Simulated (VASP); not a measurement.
# BeS in VASP: a series of runs

The runs below take BeS through single point, with PBE.

Program: VASP 6.6.1. These are calculated values, not measurements. Logs are shortened: lines on timing, memory, paths and dates and some standing lists are left out, and cuts for length are marked.

### 1 The cell of the first run

It takes space group R3m (No. 160, trigonal). Conventional cell: a = 3.580 Å, b = 3.580 Å, c = 8.315 Å, α = 90.00°, β = 90.00°, γ = 120.00°. Be (site symmetry 3m) has 4 S at 2.10 to 2.17 Å within 2.8 Å. Within 2.8 Å of S (site symmetry 3m) lie 4 Be at 2.10 to 2.17 Å.

### 2 Single point, PBE (epitaxial 111 strain +4.0%)

Input file INCAR:

```
PREC = Accurate
ENCUT = 520
EDIFF = 1E-6
ISMEAR = 0
SIGMA = 0.01
LREAL = False
LASPH = True
NELM = 80
ALGO = Normal
ISIF = 2
LWAVE = False
LCHARG = False
GGA = PE
NBANDS = 11
```

Input file KPOINTS:

```
Automatic mesh
0
Gamma
  6 6 6
```

Input file POSCAR:

```
BeS
1.0
   -0.0876173026      2.4440611748      2.4440611748
    2.4440611748     -0.0876173026      2.4440611748
    2.4440611748      2.4440611748     -0.0876173026
Be S
1 1
Direct
   -0.0014494791     -0.0014494791     -0.0014494791
    0.2514494791      0.2514494791      0.2514494791
```

Potentials or basis: VASP PAW PBE potentials, release 64 (Be, S).

The run is started by

```console
cat potpaw_PBE.64/Be/POTCAR potpaw_PBE.64/S/POTCAR > POTCAR
mpirun -np 1 vasp_std > vasp.out
```

OUTCAR:

```text
PREC = Accurate
   ENCUT = 520
   EDIFF = 1E-6
   ISMEAR = 0
   LREAL = False
   LASPH = True
   NELM = 80
   ISIF = 2
   GGA = PE

 ion  position               nearest neighbor table
   1  0.999  0.999  0.999-   2 2.10   2 2.17   2 2.17   2 2.17
   2  0.251  0.251  0.251-   1 2.10   1 2.17   1 2.17   1 2.17

  LATTYP: Found a trigonal (rhomboedric) cell.
 ALAT       =     3.4575347929
 COS(alpha) =     0.4638528757

  Lattice vectors:

 A1 = (  -0.0876173026,   2.4440611748,   2.4440611748)
 A2 = (   2.4440611748,  -0.0876173026,   2.4440611748)
 A3 = (   2.4440611748,   2.4440611748,  -0.0876173026)

Analysis of symmetry for initial positions (statically):
=====================================================================
 Subroutine PRICEL returns:
 Original cell was already a primitive cell.

 Routine SETGRP: Setting up the symmetry group for a
 trigonal (rhombohedral) supercell.

 Subroutine GETGRP returns: Found  6 space group operations
 (whereof  6 operations were pure point group operations)
 out of a pool of 12 trial point group operations.

The static configuration has the point symmetry C_3v.

Analysis of symmetry for dynamics (positions and initial velocities):
=====================================================================
 Subroutine PRICEL returns:
 Original cell was already a primitive cell.

 Routine SETGRP: Setting up the symmetry group for a
 trigonal (rhombohedral) supercell.

 Subroutine GETGRP returns: Found  6 space group operations
 (whereof  6 operations were pure point group operations)
 out of a pool of 12 trial point group operations.

The dynamic configuration has the point symmetry C_3v.

 Subroutine INISYM returns: Found  6 space group operations
 (whereof  6 operations are pure point group operations),
 and found     1 'primitive' translations

----------------------------------------------------------------------------------------

                                     Primitive cell

  volume of cell :      30.7683

  direct lattice vectors                    reciprocal lattice vectors
    -0.087617303  2.444061175  2.444061175    -0.193892772  0.201102094  0.201102094
     2.444061175 -0.087617303  2.444061175     0.201102094 -0.193892772  0.201102094
     2.444061175  2.444061175 -0.087617303     0.201102094  0.201102094 -0.193892772

  length of vectors
     3.457534793  3.457534793  3.457534793     0.344207076  0.344207076  0.344207076

  position of ions in fractional coordinates (direct lattice)
     0.998550521  0.998550521  0.998550521
     0.251449479  0.251449479  0.251449479

  ion indices of the primitive-cell ions
   primitive index   ion index
                 1           1
                 2           2

----------------------------------------------------------------------------------------

 KPOINTS: Automatic mesh

Automatic generation of k-mesh.
 Grid dimensions read from file:
 generate k-points for:    6    6    6

 Generating k-lattice:

  Cartesian coordinates                     Fractional coordinates (reciprocal lattice)
    -0.032315462  0.033517016  0.033517016     0.166666667  0.000000000  0.000000000
     0.033517016 -0.032315462  0.033517016     0.000000000  0.166666667  0.000000000
     0.033517016  0.033517016 -0.032315462     0.000000000  0.000000000  0.166666667

  Length of vectors
     0.057367846  0.057367846  0.057367846

  Shift w.r.t. Gamma in fractional coordinates (k-lattice)
     0.000000000  0.000000000  0.000000000

 Subroutine IBZKPT returns following result:
 ===========================================

 Found     32 irreducible k-points:

 Following reciprocal coordinates:
            Coordinates               Weight
  0.000000  0.000000  0.000000      1.000000
  0.166667 -0.000000  0.000000      6.000000
  0.333333  0.000000 -0.000000      6.000000
  0.500000 -0.000000 -0.000000      3.000000
  0.166667  0.166667 -0.000000      6.000000
  0.333333  0.166667 -0.000000     12.000000
[... 16 lines left out ...]
  0.500000  0.500000  0.166667      6.000000
 -0.333333  0.500000  0.166667     12.000000
 [... further k-points ...]
   k-points           NKPTS =     32   k-points in BZ     NKDIM =     32   number of bands    NBANDS=     11
   number of dos      NEDOS =    301   number of ions     NIONS =      2
   total plane-waves  NPLWV =  21952
   dimension x,y,z NGX =    28 NGY =   28 NGZ =   28
   dimension x,y,z NGXF=    56 NGYF=   56 NGZF=   56
   ions per type =               1   1
   NGX,Y,Z   is equivalent  to a cutoff of  13.46, 13.46, 13.46 a.u.
   NGXF,Y,Z  is equivalent  to a cutoff of  26.93, 26.93, 26.93 a.u.
 SYSTEM =  unknown system
   PREC   = accura    normal or accurate (medium, high low for compatibility)
   ISTART =      0    job   : 0-new  1-cont  2-samecut
   ICHARG =      2    charge: 1-file 2-atom 10-const
   ISPIN  =      1    spin polarized calculation?
   LNONCOLLINEAR =      F non collinear calculations
   LSORBIT =      F    spin-orbit coupling
   LASPH  =      T    aspherical Exc in radial PAW
   ENCUT  =  520.0 eV  38.22 Ry    6.18 a.u.   6.43  6.43  6.43*2*pi/ulx,y,z
   NELM   =     80;   NELMIN=  2; NELMDL= -5     # of ELM steps
   EDIFF  = 0.1E-05   stopping-criterion for ELM
   LREAL  =      F    real-space projection
   EDIFFG = 0.1E-04   stopping-criterion for IOM
   NSW    =      0    number of steps for IOM
   IBRION =     -1    ionic relax: 0-MD 1-quasi-New 2-CG
   NFREE  =      0    steps in history (QN), initial steepest desc. (CG)
   ISIF   =      2    stress and relaxation
   ISYM   =      2    0-nonsym 1-usesym 2-fastsym
   POTIM  = 0.5000    time-step for ionic-motion
   TEBEG  =    0.0;   TEEND  =   0.0 temperature during run
   PSTRESS=    0.0 pullay stress
   NELECT =       8.0000    total number of electrons
   NUPDOWN=      -1.0000    fix difference up-down
   EMIN   =  10.00;   EMAX   =-10.00  energy-range for DOS
   EFERMI =   0.00;   METHOD = LEGACY
   ISMEAR =     0;   SIGMA  =   0.01  broadening in eV -4-tet -1-fermi 0-gaus
   EFERMI_NEDOS =   21; number of points for ismear=-14 and -15
   IALGO  =     38    algorithm
   IMIX   =      4    mixing-type and parameters
     AMIX     =   0.40;   BMIX     =  1.00
     AMIX_MAG =   1.60;   BMIX_MAG =  1.00
  volume/ion in A,a.u.               =      15.38       103.82
  Fermi-wavevector in a.u.,A,eV,Ry     =   1.044889  1.974554 14.854745  1.091793
  Thomas-Fermi vector in A             =   2.179661
   LORBIT       =      0    0 simple, 1 ext, 2 COOP (PROOUT), +10 PAW based schemes
   GGA     = PE    functional components
   LHFCALC =     F    Hartree Fock is set to
   AEXX    =    0.0000 exact exchange contribution
   IVDW    =     0    specifies the selected vdW correction
   LEPSILON=     F    determine dielectric tensor
   LRPA    =     F    only Hartree local field effects (RPA)
 non-spin polarized calculation
 Gauss-broadening in eV      SIGMA  =   0.01
  energy-cutoff  :      520.00
  volume of cell :       30.77
 maximum number of plane-waves:       857
 NGX is ok and might be reduce to    28
   NGX = 13   NGY = 13   NGZ = 13

 number of electron       8.0000001 magnetization

 Free energy of the ion-electron system (eV)
  ---------------------------------------------------
  ext. energy  EPLUGINS =         0.00000000
  ---------------------------------------------------
  free energy    TOTEN  =        -9.95625280 eV

  energy without entropy =       -9.95625280  energy(sigma->0) =       -9.95625280

 E-fermi :   3.6541     XC(G=0):  -9.4200

 val. band max:        3.6067873189   @ k =   0.0000   0.0000   0.0000
 cond. band min:       6.6523288384   @ k =   0.5000   0.5000  -0.0000
 fundamental gap:      3.0455415195
 Fermi energy:         3.6541154526

 k-point     1 :       0.0000    0.0000    0.0000
  band No.  band energies     occupation
      1      -9.7848      2.00000
      2       3.3370      2.00000
      3       3.3370      2.00000
      4       3.6068      2.00000
      5       8.4317      0.00000
      6       8.8996      0.00000
      7       8.8996      0.00000
      8       9.8315      0.00000
      9      16.1082      0.00000
     10      16.1082      0.00000
     11      17.7373      0.00000

 k-point     2 :       0.1667   -0.0000    0.0000
  band No.  band energies     occupation
      1      -9.5153      2.00000
      2       1.5994      2.00000
      3       3.0900      2.00000
      4       3.2847      2.00000
      5       8.7631      0.00000
      6       9.4033      0.00000
      7       9.9504      0.00000
      8      10.7658      0.00000
      9      15.1314      0.00000
     10      15.4465      0.00000
     11      17.6908      0.00000

 k-point     3 :       0.3333    0.0000   -0.0000
  band No.  band energies     occupation
      1      -8.8579      2.00000
      2      -0.8280      2.00000
      3       2.6987      2.00000
      4       2.8203      2.00000
      5       8.7743      0.00000
      6       9.8973      0.00000
      7      10.3526      0.00000
      8      13.2187      0.00000
      9      15.5235      0.00000
     10      16.2455      0.00000
     11      17.3640      0.00000

 k-point     4 :       0.5000   -0.0000   -0.0000
  band No.  band energies     occupation
      1      -8.4312      2.00000
      2      -1.9081      2.00000
      3       2.5373      2.00000
      4       2.6271      2.00000
      5       8.7376      0.00000
      6       9.8721      0.00000
      7      10.3072      0.00000
      8      14.2555      0.00000
      9      17.4585      0.00000
     10      17.5055      0.00000
     11      18.5195      0.00000

 k-point     5 :       0.1667    0.1667   -0.0000
  band No.  band energies     occupation
      1      -9.4118      2.00000
      2       1.9488      2.00000
      3       2.4612      2.00000
      4       2.7463      2.00000
      5       8.4023      0.00000
      6       9.9660      0.00000
      7      10.4103      0.00000
      8      10.9335      0.00000
      9      13.6914      0.00000
     10      16.6604      0.00000
     11      18.7522      0.00000
[... 211 lines left out ...]
 k-point    21 :      -0.3333    0.3333    0.1667
  band No.  band energies     occupation
      1      -8.0151      2.00000
      2      -1.0119      2.00000
      3       0.2166      2.00000
      4       1.3557      2.00000
      5       9.5341      0.00000
      6      10.3459      0.00000
      7      12.3059      0.00000
      8      13.7576      0.00000
      9      14.4839      0.00000
     10      17.8988      0.00000
     11      18.7569      0.00000

 k-point    22 :      -0.1667    0.3333    0.1667
  band No.  band energies     occupation
      1      -8.3683      2.00000
      2      -0.5865      2.00000
      3       0.6880      2.00000
      4       1.7422      2.00000
      5       9.1536      0.00000
      6      10.6317      0.00000
      7      11.1603      0.00000
      8      13.3921      0.00000
      9      15.5114      0.00000
     10      17.3195      0.00000
     11      19.1517      0.00000

 k-point    23 :       0.5000    0.5000    0.1667
  band No.  band energies     occupation
      1      -7.9803      2.00000
      2      -0.9727      2.00000
      3       0.7019      2.00000
      4       1.1243      2.00000
      5       7.3901      0.00000
      6       9.8009      0.00000
      7      13.2518      0.00000
      8      13.6199      0.00000
      9      17.4157      0.00000
     10      18.7327      0.00000
     11      19.2303      0.00000

 k-point    24 :      -0.3333    0.5000    0.1667
  band No.  band energies     occupation
      1      -7.8632      2.00000
      2      -0.8397      2.00000
      3       0.2947      2.00000
      4       0.6053      2.00000
      5       8.5039      0.00000
      6      10.1222      0.00000
      7      12.8059      0.00000
      8      13.7883      0.00000
      9      17.0300      0.00000
     10      17.4333      0.00000
     11      19.9211      0.00000

 [... further k-points ...]
[... 5 lines left out ...]
  --------------------------------------------------------------------------------------
  -------------------------------------------------------------------------------------
  Total       -0.9133800     -0.9133800     -0.9133800      0.4985248      0.4985248      0.4985248
  in kB      -47.5617744    -47.5617744    -47.5617744     25.9593218     25.9593218     25.9593218
  external PRESSURE =     -47.5617744 kB  Pullay stress =       0.0000000 kB

 VOLUME and BASIS-vectors are now :
 -----------------------------------------------------------------------------
  energy-cutoff  :      520.00
  volume of cell :       30.77
      direct lattice vectors                 reciprocal lattice vectors
    -0.087617303  2.444061175  2.444061175    -0.193892772  0.201102094  0.201102094
     2.444061175 -0.087617303  2.444061175     0.201102094 -0.193892772  0.201102094
     2.444061175  2.444061175 -0.087617303     0.201102094  0.201102094 -0.193892772

 POSITION                                       TOTAL-FORCE (eV/Angst)
 -----------------------------------------------------------------------------------
      4.79355      4.79355      4.79355        -0.008704     -0.008704     -0.008704
      1.20708      1.20708      1.20708         0.008704      0.008704      0.008704
 -----------------------------------------------------------------------------------
    total drift:                               -0.000024     -0.000024     -0.000024

  FREE ENERGIE OF THE ION-ELECTRON SYSTEM (eV)
  ---------------------------------------------------
  free  energy   TOTEN  =        -9.9562528040 eV

  energy  without entropy=       -9.9562528040  energy(sigma->0) =       -9.95625280
```

Wall time 17 s (1 thread of Intel Xeon 8259CL, shared host); peak memory 0.15 GiB.

What came out:

```
Free energy            : -9.9563 eV
Pressure               : -4.8 GPa
Largest force          : 0.015 eV/Å
Band gap on the k mesh : 3.05 eV, indirect (least direct gap 4.82 eV)
```

Forces in eV/Å, atoms in the order of the input:
```
Be  -0.009 -0.009 -0.009
S    0.009  0.009  0.009
```

Caveat: the cell differs from its parent crystal (epitaxial 111 strain +4.0%). A k mesh can miss the band edges.

### 3 Single point, PBE (strain -1.0%)

Input file INCAR:

```
SYSTEM = BeS
ALGO = Normal ; EDIFF = 1E-6
ENCUT = 520 ; GGA = PE
ISIF = 2 ; ISMEAR = -1
LASPH = .TRUE. ; LCHARG = .FALSE.
LREAL = .FALSE. ; LWAVE = .FALSE.
NBANDS = 11 ; NELM = 60
PREC = Accurate ; SIGMA = 0.02
```

Input file KPOINTS:

```
k-points
0
G
  10 10 10
  0 0 0
```

Input file POSCAR:

```
BeS
1.0
    0.0000000000      2.4099631659      2.4099631659
    2.4099631659      0.0000000000      2.4099631659
    2.4099631659      2.4099631659      0.0000000000
Be S
1 1
Direct
    0.0000000000      0.0000000000      0.0000000000
    0.2500000000      0.2500000000      0.2500000000
```

Potentials or basis: VASP PAW PBE potentials, release 64 (Be, S).

The run is started by

```console
cat potpaw_PBE.64/Be/POTCAR potpaw_PBE.64/S/POTCAR > POTCAR
mpirun -np 1 vasp_std > vasp.out
```

Run time: 22 s. Hardware: 1 thread of Intel Xeon 8259CL, shared host; peak memory 0.15 GiB.

Results (log left out):

```
Free energy            : -10.0028 eV
Pressure               : 3.5 GPa
Band gap on the k mesh : 3.07 eV, indirect (least direct gap 5.66 eV)
```

Levels at points of the mesh, in eV from the valence-band top:
| k point | band 1 | band 2 | band 3 | band 4 | band 5 | band 6 | band 7 | band 8 |
| --- | --- | --- | --- | --- | --- | --- | --- | --- |
| (0.00, 0.00, 0.00) | -13.82 | 0.00 | 0.00 | 0.00 | 5.66 | 5.66 | 5.66 | 6.05 |
| (0.50, 0.00, 0.00) | -12.16 | -5.91 | -1.06 | -1.06 | 5.55 | 6.56 | 6.56 | 11.30 |
| (0.50, 0.50, 0.00) | -11.60 | -5.12 | -2.71 | -2.71 | 3.07 | 4.90 | 12.93 | 12.93 |

Caveat: the cell differs from its parent crystal (strain -1.0%). A k mesh can miss the band edges.
